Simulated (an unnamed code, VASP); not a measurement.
## One calculation of CsHf2Os, two programs

```
Cs Hf Os
1.0
     3.61812    0.00000    0.00000
    -1.80906    3.13338    0.00000
     0.00000    0.00000   16.19298
Cs Hf Os
2 4 2
Cartesian
  0.0000 2.0889 12.1447
  1.8091 1.0445 4.0482
  0.0000 2.0889 6.7039
  1.8091 1.0445 14.8004
  1.8091 1.0445 9.4891
  0.0000 2.0889 1.3926
  0.0000 0.0000 8.0965
  0.0000 0.0000 0.0000
```

Alike in both runs: task single point; functional PBE; k mesh 6 × 6 × 1; occupations gaussian, width 0.1 eV; no spin polarisation.

```csv
,VASP,unnamed code
version,VASP 6.6.1,unnamed code
potentials or method,"VASP PAW PBE potentials, release 64 (Cs_sv, Hf_pv, Os)","scalar-relativistic, plane waves, PAW"
plane-wave cutoff (eV),520,420
valence electrons in the cell,74,154
```

The unnamed code gave:

```
gap on the k mesh at the Fermi level (eV)                     : none
pressure (GPa)                                                : 19.9
traceless stress, the component that is largest in VASP (GPa) : 1.24
rms of the force components (eV/Å)                            : 0.193
```

What did VASP give for the same quantities?

gap on the k mesh at the Fermi level (eV): none; pressure (GPa): 19.7; traceless stress, the component that is largest in VASP (GPa): 1.15; rms of the force components (eV/Å): 0.148.

Atom by atom the forces differ by 0.045 eV/Å (rms over components). A gap of «none» marks a metal or a gap that the smearing closes. With one functional, cell and mesh, what is left measures potentials, basis and numerics. VASP's potentials hold 74 valence electrons a cell and the unnamed code's 154, so a difference there can come from the potentials and not from the codes.

The k mesh is coarse, so the values compare programs but aren't converged. Spin-orbit coupling is off throughout.

Cost of the runs:

- unnamed code: 8.4 s of wall time on 1 thread of an Intel Xeon Platinum 8259CL (Skylake/Cascade Lake), started by `dft run input.yaml --threads 1 --pin off --max-ram 2560MiB --backend cpu --events-out ev --progress --plain --runs-dir out`.

Each run was timed once on a shared host, so it is rough. A time includes anything else that the run computed. The unnamed code was a development build.
